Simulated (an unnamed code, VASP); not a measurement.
# One calculation of GdO, two programs

```xyz
2
Lattice="0.0000 2.7000 2.7000 2.7000 0.0000 2.7000 2.7000 2.7000 0.0000" Properties=species:S:1:pos:R:3 pbc="T T T"
Gd    0.0000    0.0000    0.0000
O     1.3500    1.3500    1.3500
```

Alike in both runs: task single point; functional PBE; k mesh 4 × 4 × 4; occupations gaussian, width 0.05 eV; no spin polarisation.

|  | VASP | unnamed code |
| --- | --- | --- |
| version | VASP 6.6.1 | unnamed code |
| potentials or method | VASP PAW PBE potentials, release 64 (Gd, O) | scalar-relativistic, plane waves, PAW |
| plane-wave cutoff (eV) | 600 | 420 |
| valence electrons in the cell | 24 | 24 |

|  | VASP | unnamed code | unnamed code less VASP |
| --- | --- | --- | --- |
| gap on the k mesh at the Fermi level (eV) | none | none | - |
| pressure (GPa) | -4.9 | -5.0 | -0.04 |

A gap of «none» marks a metal or a gap that the smearing closes.

The k mesh is coarse, so the values compare programs but aren't converged. Spin-orbit coupling is off throughout.

Run times:

- unnamed code: 0.64 s of wall time on 4 threads of an Arm Neoverse V2, started by `dft run input.yaml --threads 4 --pin off --max-ram 6144MiB --backend cpu --events-out ev --progress --plain --runs-dir out`.

Each run was timed once on a shared host, so it is rough. A time includes anything else that the run computed. The unnamed code was a development build.
